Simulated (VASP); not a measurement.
# Al2Ru (I4/mmm) in VASP: further runs, part 2 of 2

VASP 6.6.1.

**5. Single point, PBEsol (15.05 Å³/atom)**

This run uses another cell than the first one, of 15.05 Å³/atom.

INCAR reads:

```
SYSTEM = Al2Ru
  ALGO = Fast
  EDIFF = 1E-6
  ENCUT = 520
  GGA = PS
  ISIF = 2
  ISMEAR = 0
  LASPH = .TRUE.
  LCHARG = .TRUE.
  LELF = .TRUE.
  LREAL = .FALSE.
  LVHAR = .TRUE.
  LWAVE = .FALSE.
  NBANDS = 17
  NELM = 100
  PREC = Accurate
  SIGMA = 0.1
```

KPOINTS reads:

```
k-points
0
G
  18 18 18
  0 0 0
```

POSCAR reads:

```
Al2Ru
1.0
   -1.6065745871      1.6065745871      4.3717989530
    1.6065745871     -1.6065745871      4.3717989530
    1.6065745871      1.6065745871     -4.3717989530
Al Ru
2 1
Direct
    0.6564653004      0.6564653004      0.0000000000
    0.3435346996      0.3435346996      0.0000000000
    0.0000000000      0.0000000000      0.0000000000
```

Potentials or basis: VASP PAW PBE potentials, release 64 (Al, Ru_pv).

On the command line:

```
> cat potpaw_PBE.64/Al/POTCAR potpaw_PBE.64/Ru_pv/POTCAR > POTCAR
> mpirun -np 1 vasp_std > vasp.out
```

OUTCAR:

```text
SYSTEM = Al2Ru
   EDIFF = 1E-6
   ENCUT = 520
   GGA = PS
   ISIF = 2
   ISMEAR = 0
   LASPH = .TRUE.
   LREAL = .FALSE.
   NELM = 100
   PREC = Accurate

 ion  position               nearest neighbor table
   1  0.656  0.656  0.000-   3 2.65   3 2.65   3 2.65   3 2.65   2 2.74   2 2.80   2 2.80   2 2.80
                             2 2.80   3 3.00
   2  0.344  0.344  0.000-   3 2.65   3 2.65   3 2.65   3 2.65   1 2.74   1 2.80   1 2.80   1 2.80
                             1 2.80   3 3.00
   3  0.000  0.000  0.000-   1 2.65   1 2.65   1 2.65   2 2.65   1 2.65   2 2.65   2 2.65   2 2.65
                             1 3.00   2 3.00

  LATTYP: Found a body centered tetragonal cell.
 ALAT       =     3.2131491742
 C/A-ratio  =     2.7211926468

  Lattice vectors:

 A1 = (  -1.6065745871,   1.6065745871,   4.3717989530)
 A2 = (   1.6065745871,  -1.6065745871,   4.3717989530)
 A3 = (   1.6065745871,   1.6065745871,  -4.3717989530)

Analysis of symmetry for initial positions (statically):
=====================================================================
 Subroutine PRICEL returns:
 Original cell was already a primitive cell.

 Routine SETGRP: Setting up the symmetry group for a
 body centered tetragonal supercell.

 Subroutine GETGRP returns: Found 16 space group operations
 (whereof 16 operations were pure point group operations)
 out of a pool of 16 trial point group operations.

The static configuration has the point symmetry D_4h.

Analysis of symmetry for dynamics (positions and initial velocities):
=====================================================================
 Subroutine PRICEL returns:
 Original cell was already a primitive cell.

 Routine SETGRP: Setting up the symmetry group for a
 body centered tetragonal supercell.

 Subroutine GETGRP returns: Found 16 space group operations
 (whereof 16 operations were pure point group operations)
 out of a pool of 16 trial point group operations.

The dynamic configuration has the point symmetry D_4h.
[... 116 lines left out ...]
   ISMEAR =     0;   SIGMA  =   0.10  broadening in eV -4-tet -1-fermi 0-gaus
   EFERMI_NEDOS =   21; number of points for ismear=-14 and -15
   IALGO  =     68    algorithm
   IMIX   =      4    mixing-type and parameters
     AMIX     =   0.40;   BMIX     =  1.00
     AMIX_MAG =   1.60;   BMIX_MAG =  1.00
  volume/ion in A,a.u.               =      15.05       101.53
  Fermi-wavevector in a.u.,A,eV,Ry     =   1.248085  2.358539 21.194016  1.557716
  Thomas-Fermi vector in A             =   2.382188
   LORBIT       =      0    0 simple, 1 ext, 2 COOP (PROOUT), +10 PAW based schemes
   GGA     = PS    functional components
   LHFCALC =     F    Hartree Fock is set to
   AEXX    =    0.0000 exact exchange contribution
   IVDW    =     0    specifies the selected vdW correction
   LEPSILON=     F    determine dielectric tensor
   LRPA    =     F    only Hartree local field effects (RPA)
 non-spin polarized calculation
 RMM-DIIS sequential band-by-band and
 Gauss-broadening in eV      SIGMA  =   0.10
  energy-cutoff  :      520.00
  volume of cell :       45.14
 maximum number of plane-waves:      1234
 NGX is ok and might be reduce to    40

 number of electron      20.0000001 magnetization

 Free energy of the ion-electron system (eV)
  ---------------------------------------------------
  ext. energy  EPLUGINS =         0.00000000
  ---------------------------------------------------
  free energy    TOTEN  =       -20.13982872 eV

  energy without entropy =      -20.13776426  energy(sigma->0) =      -20.13879649

 E-fermi :   9.3290     XC(G=0): -11.5873

 val. band max:        9.2871129723   @ k =  -0.3333   0.2222   0.0556
 cond. band min:       9.3342111941   @ k =  -0.2222   0.1667   0.0000
 fundamental gap:      0.0470982218
 Fermi energy:         9.3290012795

 k-point     1 :       0.0000    0.0000    0.0000
  band No.  band energies     occupation
      1     -33.1814      2.00000
      2     -33.1814      2.00000
      3     -33.0713      2.00000
      4      -0.9755      2.00000
      5       4.3327      2.00000
      6       5.8893      2.00000
[... 457 lines left out ...]
      4      -0.1222      2.00000
      5       4.7418      2.00000
      6       5.8826      2.00000
[... 9 lines left out ...]
     16      17.1172      0.00000
     17      19.8050      0.00000

 [... further k-points ...]
[... 5 lines left out ...]
  --------------------------------------------------------------------------------------
  -------------------------------------------------------------------------------------
  Total       -3.8577468     -3.8577468     -3.8470768      0.0000000     -0.0000000      0.0000000
  in kB     -136.9374819   -136.9374819   -136.5587348      0.0000000     -0.0000000      0.0000000
  external PRESSURE =    -136.8112328 kB  Pullay stress =       0.0000000 kB

 VOLUME and BASIS-vectors are now :
 -----------------------------------------------------------------------------
  energy-cutoff  :      520.00
  volume of cell :       45.14
      direct lattice vectors                 reciprocal lattice vectors
    -1.606574587  1.606574587  4.371798953     0.000000000  0.311221156  0.114369395
     1.606574587 -1.606574587  4.371798953     0.311221156  0.000000000  0.114369395
     1.606574587  1.606574587 -4.371798953     0.311221156  0.311221156  0.000000000

 POSITION                                       TOTAL-FORCE (eV/Angst)
 -----------------------------------------------------------------------------------
      0.00000      0.00000      5.73987        -0.000000     -0.000000      0.001595
      0.00000      0.00000      3.00373         0.000000      0.000000     -0.001595
      0.00000      0.00000      0.00000         0.000000      0.000000     -0.000000
 -----------------------------------------------------------------------------------
    total drift:                                0.000000     -0.000000     -0.000000

  FREE ENERGIE OF THE ION-ELECTRON SYSTEM (eV)
  ---------------------------------------------------
  free  energy   TOTEN  =       -20.1398287172 eV

  energy  without entropy=      -20.1377642583  energy(sigma->0) =      -20.13879649
```

OSZICAR:

```text
N       E                     dE             d eps       ncg     rms          rms(c)
DAV:   1     0.109116038555E+03    0.10912E+03   -0.10562E+04 17224   0.108E+03
DAV:   2    -0.187727063860E+02   -0.12789E+03   -0.12396E+03 18782   0.272E+02
DAV:   3    -0.210532592431E+02   -0.22806E+01   -0.22677E+01 20092   0.369E+01
DAV:   4    -0.210732524096E+02   -0.19993E-01   -0.19984E-01 19629   0.353E+00
DAV:   5    -0.210737231932E+02   -0.47078E-03   -0.47076E-03 21115   0.491E-01    0.116E+01
RMM:   6    -0.206020385609E+02    0.47168E+00   -0.42360E+00 16431   0.149E+01    0.403E+00
RMM:   7    -0.202060492099E+02    0.39599E+00   -0.68196E-01 16447   0.613E+00    0.250E+00
RMM:   8    -0.201448219763E+02    0.61227E-01   -0.92891E-02 17586   0.241E+00    0.614E-01
RMM:   9    -0.201400179998E+02    0.48040E-02   -0.90537E-03 18202   0.618E-01    0.215E-01
RMM:  10    -0.201398195818E+02    0.19842E-03   -0.11582E-03 20062   0.283E-01    0.634E-02
RMM:  11    -0.201398237997E+02   -0.42180E-05   -0.33830E-04 20232   0.126E-01    0.531E-02
RMM:  12    -0.201398302066E+02   -0.64069E-05   -0.89594E-05 21466   0.733E-02    0.247E-02
RMM:  13    -0.201398284462E+02    0.17605E-05   -0.26221E-05 21654   0.359E-02    0.742E-03
RMM:  14    -0.201398287172E+02   -0.27106E-06   -0.73517E-06 20118   0.160E-02
   1 F= -.20139829E+02 E0= -.20138796E+02  d E =-.206446E-02
```

stdout:

```text
POSCAR found type information on POSCAR AlRu
 POSCAR found :  2 types and       3 ions
 scaLAPACK will be used
 -----------------------------------------------------------------------------
|                                                                             |
|                                                                             |
|     You enforced a specific xc type in the INCAR file but a different       |
|     I HOPE YOU KNOW WHAT YOU ARE DOING!                                     |
|                                                                             |
 -----------------------------------------------------------------------------

 LDA part: xc-table for (Slater+PW92), standard interpolation
 POSCAR, INCAR and KPOINTS ok, starting setup
 FFT: planning ... GRIDC
 FFT: planning ... GRID_SOFT
 FFT: planning ... GRID
 WAVECAR not read
 entering main loop
```

Run time: 8.4 min. Hardware: 1 thread of AMD EPYC 9R45 (Zen 5), shared host; peak memory 0.49 GiB.

Results:

```
Free energy            : -20.1398 eV
Pressure               : -13.7 GPa
Band gap on the k mesh : zero (bands 10 and 11 overlap by 0.22 eV)
```

Levels at points of the mesh, in eV from the Fermi level:
```tsv
k point	band 7	band 8	band 9	band 10	band 11	band 12	band 13	band 14
(0.00, 0.00, 0.00)	-2.03	-1.80	-1.80	-0.93	2.01	4.88	5.66	5.66
(0.50, 0.00, 0.00)	-2.61	-2.60	-2.36	-1.29	0.42	2.58	4.82	6.75
(0.50, 0.50, 0.00)	-3.10	-2.74	-1.28	-0.40	0.15	1.51	1.90	4.61
(0.50, 0.50, 0.50)	-2.30	-1.43	-1.43	-0.91	3.00	3.00	5.92	6.28
```

Caveat: the cell stands under tension; the PAW data sets were made with another functional, which shifts forces and pressure a little.

**6. Summary**

```csv
cell,further INCAR settings,gap on the mesh (eV),pressure (GPa)
"a = 4.755 Å, angles 141.7, 141.7, 55.3°, 3 atoms, atomic positions A",ALGO = Fast; EDIFF = 1e-06; NBANDS = 17,none,0.1
"a = 4.806 Å, angles 141.7, 141.7, 55.2°, 3 atoms, atomic positions B",ALGO = Fast; EDIFF = 1e-07; NBANDS = 17,none,-4.9
"a = 4.857 Å, angles 141.8, 141.8, 55.1°, 3 atoms, atomic positions C",ALGO = Fast; EDIFF = 1e-07; NBANDS = 17,none,-9.1
"a = 4.927 Å, angles 141.9, 141.9, 54.9°, 3 atoms, atomic positions D",ALGO = Fast; EDIFF = 1e-06; NBANDS = 17,none,-13.7
```

Alike in all rows: task single point; level PBEsol; potentials or basis VASP PAW PBE potentials, release 64 (Al, Ru_pv); no spin polarisation; k mesh 18 × 18 × 18; cutoff (eV) 520; smearing gaussian 0.1 eV.

Caveats: the PAW data sets were made with another functional, which shifts forces and pressure a little; the cell stands under tension (at least some runs).

Total energies depend on the potentials used, so only differences within one code and one set of settings carry meaning.

The gap in the log of VASP goes by the Fermi energy; the results here count the filled bands.